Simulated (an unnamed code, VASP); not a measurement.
# Y in VASP and in the unnamed code

INCAR

```
SYSTEM = Y
  PREC = Accurate
  ENCUT = 520
  EDIFF = 1E-6
  ISMEAR = -1
  SIGMA = 0.05
  LREAL = .False.
  LASPH = .True.
  NELM = 150
  ALGO = Normal
  ISIF = 2
  LWAVE = .False.
  LCHARG = .False.
  ISPIN = 2
  MAGMOM = 1 1
  LORBIT = 11
  LMAXMIX = 4
  GGA = RP
  NBANDS = 22
```

File KPOINTS:

```
regular mesh
0
Gamma
  16 16 9
  0 0 0
```

POSCAR

```
Y
1.0
    3.7011485340      0.0000000000      0.0000000000
   -1.8505742670      3.2052886537      0.0000000000
    0.0000000000      0.0000000000      5.7473058629
Y
2
Direct
    0.3333333333      0.6666666667      0.2500000000
    0.6666666667      0.3333333333      0.7500000000
```

Input for the unnamed code:

```yaml
crystal:
  lattice:
    - [3.701148534, 0.0, 0.0]
    - [-1.850574267, 3.2052886537, 0.0]
    - [0.0, 0.0, 5.7473058629]
  atoms:
    - { symbol: "Y", position: [0.3333333333, 0.6666666667, 0.25], spin: 1.0 }
    - { symbol: "Y", position: [0.6666666667, 0.3333333333, 0.75], spin: 1.0 }
hamiltonian:
  xc: rpbe
  pseudopotentials:
    kind: paw
    paw:
      "Y": "pseudopotentials/Y.paw"
basis:
  ecutwfc: 420
  fft_grid_basis: typed
kpoints:
  mp_grid: { grid: [16, 16, 9], shift: [0, 0, 0] }
magnetization:
  spin_polarized: true
scf:
  occupations: { method: fermi_dirac, width: 0.05 }
```

Alike in both runs: task single point; functional RPBE; k mesh 16 × 16 × 9; occupations fermi-dirac, width 0.05 eV; collinear spin.

|  | VASP | unnamed code |
| --- | --- | --- |
| version | VASP 6.6.1 | unnamed code |
| potentials or method | VASP PAW PBE potentials, release 64 (Y_sv) | plane waves (420 eV) with PAW, scalar-relativistic |
| plane-wave cutoff (eV) | 520 | 420 |
| valence electrons in the cell | 22 | 22 |

|  | VASP | unnamed code | unnamed code less VASP |
| --- | --- | --- | --- |
| net moment per atom (μB) | 0.03 | 0.00 | -0.032 |

VASP's potentials were made for PBE, not for RPBE. The unnamed code's warnings: seeded moment not kept.
